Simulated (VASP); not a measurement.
A run of VASP 6.6.1 is set up as follows.

INCAR

```
PREC     = Accurate       # precision mode
ENCUT    = 520            # plane-wave cutoff, eV
EDIFF    = 1E-7           # SCF threshold, eV
ISMEAR   = 0              # smearing method
SIGMA    = 0.02           # smearing width, eV
LREAL    = F              # projectors in reciprocal space
LASPH    = T              # aspherical terms in the spheres
NELM     = 150            # most SCF steps
ALGO     = Normal         # electronic algorithm
ISIF     = 2              # what is computed and relaxed
LWAVE    = F              # write WAVECAR
LCHARG   = F              # write CHGCAR
ISPIN    = 2              # spin polarisation
MAGMOM   = 1.14 0 0 0 0 0 0 0 0 0 # initial moments
LORBIT   = 11             # projections on sites
LMAXMIX  = 4              # l up to which the mixer works
GGA      = PE             # functional
NBANDS   = 45             # bands
```

The input KPOINTS:

```
regular mesh
0
Gamma
  6 6 6
```

POSCAR

```
TiZnC4N4
1.0
    6.0333221138      0.0000000000      0.0000000000
    0.0000000000      6.0333221138      0.0000000000
    0.0000000000      0.0000000000      6.0333221138
Ti Zn C N
1 1 4 4
Direct
    0.5000000000      0.5000000000      0.5000000000
    0.0000000000      0.0000000000      0.0000000000
    0.1922358906      0.1922358906      0.1922358906
    0.1922358906      0.8077641094      0.8077641094
    0.8077641094      0.1922358906      0.8077641094
    0.8077641094      0.8077641094      0.1922358906
    0.3044105426      0.3044105426      0.3044105426
    0.3044105426      0.6955894574      0.6955894574
    0.6955894574      0.3044105426      0.6955894574
    0.6955894574      0.6955894574      0.3044105426
```

Potentials or basis: VASP PAW PBE potentials, release 64 (Ti_sv, Zn, C, N).

The run is started by

```console
$ cat potpaw_PBE.64/Ti_sv/POTCAR potpaw_PBE.64/Zn/POTCAR potpaw_PBE.64/C/POTCAR potpaw_PBE.64/N/POTCAR > POTCAR
$ mpirun -np 1 vasp_std > vasp.out
```

(1) Estimate the band gap on the k mesh.

(2) Predict the net moment.

Results:

(1) 0.69 eV (least direct gap 0.86 eV).

(2) 2.00 μB per cell.

Run time: the PBE single point behind this (10 atoms in its input) took 9.9 min on one MPI rank of Intel Xeon 8481C. The host was shared with other jobs.
